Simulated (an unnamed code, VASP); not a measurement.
Two plane-wave programs on YHSe

```
Y H Se
1.0
     3.84093    0.00000    0.00000
    -1.92047    3.32634    0.00000
     0.00000    0.00000    3.91555
Y H Se
1 1 1
Cartesian
  0.0000 0.0000 0.0000
  0.1728 2.2176 0.0000
  1.9205 1.1088 1.9578
```

Alike in both runs: task single point; functional LDA; k mesh 4 × 4 × 3; no spin polarisation.

|  | VASP | unnamed code |
| --- | --- | --- |
| version | VASP 6.6.1 | unnamed code |
| potentials or method | VASP PAW LDA potentials, release 64 (Y_sv, H, Se), cutoff 500 eV | plane waves, PAW |
| occupations | gaussian, width 0.01 eV | fixed |
| valence electrons in the cell | 18 | 28 |

```csv
,VASP,unnamed code,unnamed code less VASP
rms of the force components (eV/Å),0.311,0.310,-0.0014
```

LDA's correlation is that of Perdew and Zunger in VASP and of Perdew and Wang (1992) in the unnamed code. Atom by atom the forces differ by 0.001 eV/Å (rms over components). VASP's potentials hold 18 valence electrons a cell and the unnamed code's 28, so a difference there can come from the potentials and not from the codes.

The k mesh is coarse, so the values compare programs but aren't converged.

Time and hardware:

- unnamed code: 1.2 s of wall time on 1 thread of an Arm Neoverse V2.

Each run was timed once on a shared host, so it is rough. A time includes anything else that the run computed. The unnamed code was a development build.
